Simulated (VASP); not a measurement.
# BaZnPF (P4/nmm) in VASP: a series of runs, part 2 of 2

VASP 6.6.1.

## Step 3: Single point, r2SCAN (21.58 Å³/atom)

This run uses another cell than the first one, of 21.58 Å³/atom.

Contents of POSCAR:

```
BaZnPF
1.0
    4.2235047090      0.0000000000      0.0000000000
    0.0000000000      4.2235047090      0.0000000000
    0.0000000000      0.0000000000      9.6795624778
Ba Zn P F
2 2 2 2
Direct
    0.5000000000      0.0000000000      0.3311857407
    0.0000000000      0.5000000000      0.6688142593
    0.5000000000      0.5000000000      0.0000000000
    0.0000000000      0.0000000000      0.0000000000
    0.0000000000      0.5000000000      0.1468826657
    0.5000000000      0.0000000000      0.8531173343
    0.5000000000      0.5000000000      0.5000000000
    0.0000000000      0.0000000000      0.5000000000
```

Contents of INCAR.step1:

```
PREC = Accurate ; ENCUT = 520
ISMEAR = 0 ; SIGMA = 0.01
LREAL = False ; LASPH = True
NELM = 80 ; NBANDS = 44
GGA = PE ; ALGO = Normal
EDIFF = 1E-4 ; LWAVE = True
LCHARG = False
```

Contents of INCAR.step2:

```
PREC = Accurate ; ENCUT = 520
EDIFF = 1E-6 ; ISMEAR = 0
SIGMA = 0.01 ; LREAL = False
LASPH = True ; NELM = 80
ALGO = Normal ; ISIF = 2
LWAVE = False ; LCHARG = False
METAGGA = R2SCAN ; LMIXTAU = True
NBANDS = 44 ; ISTART = 1
```

Contents of KPOINTS:

```
regular mesh
0
Gamma
  6 6 2
```

Potentials or basis: VASP PAW PBE potentials, release 64 (Ba_sv, Zn, P, F).

Launch:

```bash
cat potpaw_PBE.64/Ba_sv/POTCAR potpaw_PBE.64/Zn/POTCAR potpaw_PBE.64/P/POTCAR potpaw_PBE.64/F/POTCAR > POTCAR
cp INCAR.step1 INCAR
mpirun -np 1 vasp_std > vasp.out
cp INCAR.step2 INCAR
mpirun -np 1 vasp_std > vasp.out
```

OUTCAR:

```text
PREC = Accurate
   ENCUT = 520
   EDIFF = 1E-6
   ISMEAR = 0
   LREAL = False
   LASPH = True
   NELM = 80
   ISIF = 2
   METAGGA = R2SCAN
   ISTART = 1

 ion  position               nearest neighbor table
   1  0.500  0.000  0.331-   7 2.67   8 2.67   7 2.67   8 2.67   5 3.48   5 3.48   5 3.48   5 3.48
                             4 3.84   3 3.84   4 3.84   3 3.84   2 4.43   2 4.43   2 4.43   2 4.43
   2  0.000  0.500  0.669-   7 2.67   8 2.67   8 2.67   7 2.67   6 3.48   6 3.48   6 3.48   6 3.48
                             3 3.84   4 3.84   4 3.84   3 3.84   1 4.43   1 4.43   1 4.43   1 4.43
   3  0.500  0.500  0.000-   5 2.55   6 2.55   6 2.55   5 2.55   4 2.99   4 2.99   4 2.99   4 2.99
                             2 3.84   1 3.84   2 3.84   1 3.84
   4  0.000  0.000  0.000-   5 2.55   6 2.55   5 2.55   6 2.55   3 2.99   3 2.99   3 2.99   3 2.99
                             1 3.84   2 3.84   2 3.84   1 3.84
   5  0.000  0.500  0.147-   3 2.55   4 2.55   4 2.55   3 2.55   1 3.48   1 3.48   1 3.48   1 3.48

   6  0.500  0.000  0.853-   3 2.55   4 2.55   3 2.55   4 2.55   2 3.48   2 3.48   2 3.48   2 3.48

   7  0.500  0.500  0.500-   1 2.67   2 2.67   1 2.67   2 2.67
   8  0.000  0.000  0.500-   1 2.67   2 2.67   2 2.67   1 2.67

  LATTYP: Found a simple tetragonal cell.
 ALAT       =     4.2235047090
 C/A-ratio  =     2.2918318185

  Lattice vectors:

 A1 = (   4.2235047090,   0.0000000000,   0.0000000000)
 A2 = (   0.0000000000,   4.2235047090,   0.0000000000)
 A3 = (   0.0000000000,   0.0000000000,   9.6795624778)

Analysis of symmetry for initial positions (statically):
=====================================================================
 Subroutine PRICEL returns:
 Original cell was already a primitive cell.

 Routine SETGRP: Setting up the symmetry group for a
 simple tetragonal supercell.

 Subroutine GETGRP returns: Found 16 space group operations
 (whereof  8 operations were pure point group operations)
 out of a pool of 16 trial point group operations.

The static configuration has the point symmetry D_2d.
 The point group associated with its full space group is D_4h.

Analysis of symmetry for dynamics (positions and initial velocities):
=====================================================================
 Subroutine PRICEL returns:
 Original cell was already a primitive cell.

 Routine SETGRP: Setting up the symmetry group for a
 simple tetragonal supercell.

 Subroutine GETGRP returns: Found 16 space group operations
 (whereof  8 operations were pure point group operations)
 out of a pool of 16 trial point group operations.

The dynamic configuration has the point symmetry D_2d.
 The point group associated with its full space group is D_4h.

 Subroutine INISYM returns: Found 16 space group operations
 (whereof  8 operations are pure point group operations),
 and found     1 'primitive' translations

----------------------------------------------------------------------------------------

                                     Primitive cell

  volume of cell :     172.6640

  direct lattice vectors                    reciprocal lattice vectors
     4.223504709  0.000000000  0.000000000     0.236770187  0.000000000  0.000000000
     0.000000000  4.223504709  0.000000000     0.000000000  0.236770187  0.000000000
[... 59 lines left out ...]
  0.333333  0.166667  0.000000      8.000000
[... 12 lines left out ...]
  0.500000  0.333333  0.500000      4.000000
  0.500000  0.500000  0.500000      1.000000
   k-points           NKPTS =     20   k-points in BZ     NKDIM =     20   number of bands    NBANDS=     44
   number of dos      NEDOS =    301   number of ions     NIONS =      8
   total plane-waves  NPLWV =  73728
   dimension x,y,z NGX =    32 NGY =   32 NGZ =   72
   dimension x,y,z NGXF=    64 NGYF=   64 NGZF=  144
   ions per type =               2   2   2   2
   NGX,Y,Z   is equivalent  to a cutoff of  12.60, 12.60, 12.37 a.u.
   NGXF,Y,Z  is equivalent  to a cutoff of  25.19, 25.19, 24.73 a.u.
 SYSTEM =  unknown system
   PREC   = accura    normal or accurate (medium, high low for compatibility)
   ISTART =      1    job   : 0-new  1-cont  2-samecut
   ICHARG =      0    charge: 1-file 2-atom 10-const
   ISPIN  =      1    spin polarized calculation?
   LNONCOLLINEAR =      F non collinear calculations
   LSORBIT =      F    spin-orbit coupling
   LASPH  =      T    aspherical Exc in radial PAW
   ENCUT  =  520.0 eV  38.22 Ry    6.18 a.u.   7.85  7.85 18.00*2*pi/ulx,y,z
   NELM   =     80;   NELMIN=  2; NELMDL=  0     # of ELM steps
   EDIFF  = 0.1E-05   stopping-criterion for ELM
   LREAL  =      F    real-space projection
   EDIFFG = 0.1E-04   stopping-criterion for IOM
   NSW    =      0    number of steps for IOM
   IBRION =     -1    ionic relax: 0-MD 1-quasi-New 2-CG
   NFREE  =      0    steps in history (QN), initial steepest desc. (CG)
   ISIF   =      2    stress and relaxation
   ISYM   =      2    0-nonsym 1-usesym 2-fastsym
   POTIM  = 0.5000    time-step for ionic-motion
   TEBEG  =    0.0;   TEEND  =   0.0 temperature during run
   PSTRESS=    0.0 pullay stress
   NELECT =      68.0000    total number of electrons
   NUPDOWN=      -1.0000    fix difference up-down
   EMIN   =  10.00;   EMAX   =-10.00  energy-range for DOS
   EFERMI =   0.00;   METHOD = LEGACY
   ISMEAR =     0;   SIGMA  =   0.01  broadening in eV -4-tet -1-fermi 0-gaus
   EFERMI_NEDOS =   21; number of points for ismear=-14 and -15
   IALGO  =     38    algorithm
   IMIX   =      4    mixing-type and parameters
     AMIX     =   0.40;   BMIX     =  1.00
     AMIX_MAG =   1.60;   BMIX_MAG =  1.00
  volume/ion in A,a.u.               =      21.58       145.65
  Fermi-wavevector in a.u.,A,eV,Ry     =   1.199989  2.267650 19.592028  1.439973
  Thomas-Fermi vector in A             =   2.335837
   LORBIT       =      0    0 simple, 1 ext, 2 COOP (PROOUT), +10 PAW based schemes
   METAGGA = R2SCAN    functional components
   LHFCALC =     F    Hartree Fock is set to
   AEXX    =    0.0000 exact exchange contribution
   IVDW    =     0    specifies the selected vdW correction
   LEPSILON=     F    determine dielectric tensor
   LRPA    =     F    only Hartree local field effects (RPA)
 non-spin polarized calculation
 Gauss-broadening in eV      SIGMA  =   0.01
  energy-cutoff  :      520.00
  volume of cell :      172.66
 maximum number of plane-waves:      4688
 NGX is ok and might be reduce to    32

 number of electron      68.0000031 magnetization

 Free energy of the ion-electron system (eV)
  ---------------------------------------------------
  ext. energy  EPLUGINS =         0.00000000
  ---------------------------------------------------
  free energy    TOTEN  =      -111.35494963 eV

  energy without entropy =     -111.35494963  energy(sigma->0) =     -111.35494963

 E-fermi :   2.7588     XC(G=0): -10.0176

 val. band max:        2.7152183786   @ k =   0.0000   0.0000   0.0000
 cond. band min:       3.4517532868   @ k =   0.0000   0.0000   0.0000
 fundamental gap:      0.7365349081
 Fermi energy:         2.7588046621

 k-point     1 :       0.0000    0.0000    0.0000
  band No.  band energies     occupation
      1     -25.6461      2.00000
      2     -25.4742      2.00000
      3     -22.0386      2.00000
      4     -21.9303      2.00000
      5     -10.3333      2.00000
      6     -10.2802      2.00000
[... 929 lines left out ...]
     43      10.2804      0.00000
     44      10.2829      0.00000

------------------------ aborting loop because EDIFF is reached ----------------------------------------

  FORCE on cell =-STRESS in cart. coord.  units (eV):
  Direction    XX          YY          ZZ          XY          YZ          ZX
  --------------------------------------------------------------------------------------
  -------------------------------------------------------------------------------------
  Total       -3.2459662     -3.2459662     -3.0452870      0.0000000      0.0000000      0.0000000
  in kB      -30.1198551    -30.1198551    -28.2577196      0.0000000      0.0000000      0.0000000
  external PRESSURE =     -29.4991433 kB  Pullay stress =       0.0000000 kB

 VOLUME and BASIS-vectors are now :
 -----------------------------------------------------------------------------
  energy-cutoff  :      520.00
  volume of cell :      172.66
      direct lattice vectors                 reciprocal lattice vectors
     4.223504709  0.000000000  0.000000000     0.236770187  0.000000000  0.000000000
     0.000000000  4.223504709  0.000000000     0.000000000  0.236770187  0.000000000
     0.000000000  0.000000000  9.679562478     0.000000000  0.000000000  0.103310455

 POSITION                                       TOTAL-FORCE (eV/Angst)
 -----------------------------------------------------------------------------------
      2.11175      0.00000      3.20573        -0.000000     -0.000000      0.155828
      0.00000      2.11175      6.47383        -0.000000      0.000000     -0.155828
      2.11175      2.11175      0.00000        -0.000000     -0.000000      0.000000
      0.00000      0.00000      0.00000        -0.000000      0.000000      0.000000
      0.00000      2.11175      1.42176         0.000000      0.000000     -0.304872
      2.11175      0.00000      8.25780        -0.000000      0.000000      0.304872
      2.11175      2.11175      4.83978         0.000000     -0.000000      0.000000
      0.00000      0.00000      4.83978        -0.000000      0.000000      0.000000
 -----------------------------------------------------------------------------------
    total drift:                                0.000000     -0.000000     -0.000000

  FREE ENERGIE OF THE ION-ELECTRON SYSTEM (eV)
  ---------------------------------------------------
  free  energy   TOTEN  =      -111.3549496338 eV

  energy  without entropy=     -111.3549496338  energy(sigma->0) =     -111.35494963
```

Run time: 3.8 min. Hardware: 1 thread of Intel Xeon 6975P-C (Granite Rapids), shared host; peak memory 0.38 GiB.

What came out:

```
Free energy            : -111.3549 eV
Pressure               : -2.9 GPa
Largest force          : 0.305 eV/Å
Band gap on the k mesh : 0.74 eV
```

Forces in eV/Å, atoms in the order of the input:
```
Ba   0.000  0.000  0.156
Ba   0.000  0.000 -0.156
Zn   0.000  0.000  0.000
Zn   0.000  0.000  0.000
P    0.000  0.000 -0.305
P    0.000  0.000  0.305
F    0.000  0.000  0.000
F    0.000  0.000  0.000
```

Caveat: semilocal functionals underestimate gaps, and a narrow one can read as zero; the PAW data sets were made with another functional, which shifts forces and pressure a little; spin-orbit coupling is left out, which moves the levels of the heavy elements.

## Step 4: Single point, r2SCAN

This run uses another cell than the first one, of 20.36 Å³/atom.

POSCAR, as its differences from that of step 3:

```diff
@@ -2,5 +2,5 @@
 1.0
-    4.2235047090      0.0000000000      0.0000000000
-    0.0000000000      4.2235047090      0.0000000000
-    0.0000000000      0.0000000000      9.6795624778
+    4.1422632358      0.0000000000      0.0000000000
+    0.0000000000      4.1422632358      0.0000000000
+    0.0000000000      0.0000000000      9.4933706844
 Ba Zn P F
```

Contents of INCAR.step1:

```
PREC = Accurate
ENCUT = 520
ISMEAR = 0
SIGMA = 0.01
LREAL = False
LASPH = True
NELM = 100
NBANDS = 44
GGA = PE
ALGO = Normal
EDIFF = 1E-4
LWAVE = True
LCHARG = False
```

Contents of INCAR.step2:

```
PREC = Accurate
ENCUT = 520
EDIFF = 1E-7
ISMEAR = 0
SIGMA = 0.01
LREAL = False
LASPH = True
NELM = 100
ALGO = Normal
ISIF = 2
LWAVE = False
LCHARG = True
METAGGA = R2SCAN
LMIXTAU = True
LELF = True
LVHAR = True
NBANDS = 44
ISTART = 1
```

Contents of KPOINTS:

```
Automatic mesh
0
Gamma
  6 6 4
```

Launch:

```bash
cat potpaw_PBE.64/Ba_sv/POTCAR potpaw_PBE.64/Zn/POTCAR potpaw_PBE.64/P/POTCAR potpaw_PBE.64/F/POTCAR > POTCAR
cp INCAR.step1 INCAR
mpirun -np 1 vasp_std > vasp.out
cp INCAR.step2 INCAR
mpirun -np 1 vasp_std > vasp.out
```

Wall time 5.7 min (1 thread of Intel Xeon 6975P-C (Granite Rapids), shared host); peak memory 0.43 GiB.

Results (log left out):

```yaml
Free_energy: -111.4253 eV
Pressure: 0.7 GPa
Largest_force: 0.131 eV/Å
Band_gap_on_the_k_mesh: 0.74 eV
```

Forces on the atoms (eV/Å):
```
Ba   0.000  0.000 -0.131
Ba   0.000  0.000  0.131
Zn   0.000  0.000  0.000
Zn   0.000  0.000  0.000
P    0.000  0.000 -0.036
P    0.000  0.000  0.036
F    0.000  0.000  0.000
F    0.000  0.000  0.000
```

Levels at points of the mesh, in eV from the valence-band top:
```csv
k point,band 32,band 33,band 34,band 35,band 36,band 37
"(0.00, 0.00, 0.00)",-0.55,0.00,0.00,0.74,1.87,2.69
"(0.50, 0.00, 0.00)",-1.02,-0.97,-0.97,2.42,2.42,3.34
"(0.50, 0.50, 0.00)",-2.57,-2.45,-2.45,2.87,2.87,3.57
"(0.00, 0.00, 0.50)",-0.79,0.00,0.00,0.86,2.03,2.18
"(0.50, 0.00, 0.50)",-1.00,-0.96,-0.96,2.53,2.53,3.31
"(0.50, 0.50, 0.50)",-2.51,-2.50,-2.50,3.03,3.03,3.67
```

Caveat: semilocal functionals underestimate gaps, and a narrow one can read as zero; the PAW data sets were made with another functional, which shifts forces and pressure a little; spin-orbit coupling is left out, which moves the levels of the heavy elements.

## Step 5: Overview

| cell | k mesh | gap on the mesh (eV) | pressure (GPa) | largest force (eV/Å) |
| --- | --- | --- | --- | --- |
| a = 4.183, b = 4.183, c = 9.587 Å, 8 atoms | 6 × 6 × 2 | 0.74 | -1.3 | 0.18 |
| a = 4.224, b = 4.224, c = 9.680 Å, 8 atoms | 6 × 6 × 2 | 0.74 | -2.9 | 0.30 |
| a = 4.142, b = 4.142, c = 9.493 Å, 8 atoms | 6 × 6 × 4 | 0.74 | 0.7 | 0.13 |

Alike in all rows: task single point; level r2SCAN; potentials or basis VASP PAW PBE potentials, release 64 (Ba_sv, Zn, P, F); no spin polarisation; cutoff (eV) 520; smearing gaussian 0.01 eV.

Caveats: semilocal functionals underestimate gaps, and a narrow one can read as zero; the PAW data sets were made with another functional, which shifts forces and pressure a little; spin-orbit coupling is left out, which moves the levels of the heavy elements.

Absolute energies hang on the potentials; compare differences alone.
